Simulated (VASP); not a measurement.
Set up this calculation in VASP 6.6.1, as the native input.

```
Task                   : single point
Functional             : PBEsol
Potentials or basis    : VASP PAW PBE potentials, release 64 (Na_pv)
Cutoff                 : 520 eV
k mesh                 : 6 × 6 × 2
Occupations            : gaussian, width 0.1 eV
Spin                   : no spin polarisation
Dipole correction      : no
Further INCAR settings : ALGO = Normal; EDIFF = 1e-07; NBANDS = 22
```

The structure of Na lies in POSCAR:

```
Na
1.0
    3.7502502450      0.0000000000      0.0000000000
   -1.8751251225      3.2478119828      0.0000000000
    0.0000000000      0.0000000000     11.8407294927
Na
4
Direct
    0.0000000000      0.0000000000      0.0000000000
    0.0000000000      0.0000000000      0.5000000000
    0.3333333333      0.6666666667      0.2500000000
    0.6666666667      0.3333333333      0.7500000000
```

This isn't the form of Na at room conditions, which is bcc.

One way to write it, as run:

INCAR

```
ALGO = Normal ; EDIFF = 1E-7
ENCUT = 520 ; GGA = PS
ISIF = 2 ; ISMEAR = 0
LASPH = True ; LCHARG = False
LREAL = False ; LWAVE = False
NBANDS = 22 ; NELM = 80
PREC = Accurate ; SIGMA = 0.1
```

KPOINTS

```
k-points
0
Gamma
  6 6 2
```

Potentials or basis: VASP PAW PBE potentials, release 64 (Na_pv).

Command:

```console
$ cat potpaw_PBE.64/Na_pv/POTCAR > POTCAR
$ mpirun -np 1 vasp_std > vasp.out
```

Results of the run:

The pressure is 0.0 GPa and the band gap on the k mesh is zero (bands 14 and 15 overlap by 3.67 eV).

Caveat: the PAW data sets were made with another functional, which shifts forces and pressure a little.

It took 20 s on 1 thread of Intel(R) Xeon(R) 6975P-C (Granite Rapids), on a shared host, peak memory 0.24 GiB.
